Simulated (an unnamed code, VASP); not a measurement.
One calculation of Be4Mo, two programs

File INCAR:

```
SYSTEM = Be4Mo
PREC     = Accurate       ! precision mode
ENCUT    = 600            ! plane-wave cutoff, eV
EDIFF    = 1E-6           ! SCF threshold, eV
ISMEAR   = 0              ! smearing method
SIGMA    = 0.1            ! smearing width, eV
LREAL    = .FALSE.        ! projectors in reciprocal space
LASPH    = .TRUE.         ! aspherical terms in the spheres
NELM     = 80             ! most SCF steps
ALGO     = Normal         ! electronic algorithm
ISIF     = 3              ! what is computed and relaxed
LWAVE    = .FALSE.        ! write WAVECAR
LCHARG   = .FALSE.        ! write CHGCAR
GGA      = PE             ! functional
IBRION   = 2              ! ionic algorithm
NSW      = 90             ! ionic steps
EDIFFG   = -0.04          ! ionic threshold
```

KPOINTS

```
Automatic mesh
0
G
  6 6 6
  0 0 0
```

File POSCAR:

```
Be4Mo
1.0
    3.4795739300      0.0000000000      0.0000000000
    0.0000000000      3.4795739300      0.0000000000
    0.0000000000      0.0000000000      3.6195823800
Be Mo
4 1
Direct
    0.5000000000      0.5000000000      0.5319904400
    0.0000000000      0.5000000000      0.4574618100
    0.5000000000      0.5000000000      0.0373261200
    0.5000000000      0.0000000000      0.4574618100
    0.0000000000      0.0000000000      0.0157598200
```

Input for the unnamed code:

```yaml
crystal:
  lattice:
    - [3.47957393, 0.0, 0.0]
    - [0.0, 3.47957393, 0.0]
    - [0.0, 0.0, 3.61958238]
  atoms:
    - { symbol: Be, position: [0.5, 0.5, 0.53199044] }
    - { symbol: Be, position: [0.0, 0.5, 0.45746181] }
    - { symbol: Be, position: [0.5, 0.5, 0.03732612] }
    - { symbol: Be, position: [0.5, 0.0, 0.45746181] }
    - { symbol: Mo, position: [0.0, 0.0, 0.01575982] }
basis:
  ecutwfc: 420
kpoints:
  mp_grid: { grid: [6, 6, 6] }
hamiltonian:
  xc: pbe
scf:
  occupations: { method: gaussian, width: 0.1 }
  lower_state_search: "off"
output:
  forces: true
  stress: true
  eigenvalues: true
relax:
  adjacent_minimum: "off"
  f_tol: 0.04
  max_steps: 70
  cell: { stress_tol: 0.4 }
```

Alike in both runs: task relaxation of cell and atoms; functional PBE; k mesh 6 × 6 × 6; occupations gaussian, width 0.1 eV; no spin polarisation.

|  | VASP | unnamed code |
| --- | --- | --- |
| version | VASP 6.6.1 | unnamed code |
| potentials or method | VASP PAW PBE potentials, release 64 (Be, Mo_sv) | scalar-relativistic, plane waves, PAW |
| plane-wave cutoff (eV) | 600 | 420 |
| valence electrons in the cell | 22 | 22 |

The unnamed code gave:

```
gap on the k mesh at the Fermi level, each at its own relaxed structure (eV)  : none
relaxed volume (Å³/atom)                                                      : 9.34
relaxed length of the cell vector where the two differ most in proportion (Å) : 4.425
```

Q: Estimate VASP's values.

A: gap on the k mesh at the Fermi level, each at its own relaxed structure (eV): none; relaxed volume (Å³/atom): 9.35; relaxed length of the cell vector where the two differ most in proportion (Å): 4.428.

A gap of «none» marks a metal or a gap that the smearing closes.

Time and hardware:

- unnamed code: 91 s of wall time on 1 thread of an Intel Xeon at 2.5 GHz (Skylake/Cascade Lake), started by `dft run input.yaml --threads 1 --pin off --max-ram 2560MiB --backend cpu --events-out ev --progress --plain --runs-dir out`.

Each run was timed once on a shared host, so it is rough. The unnamed code's time covers its whole relaxation, of 13 steps. The unnamed code was a development build. These times show the scale of the cost.
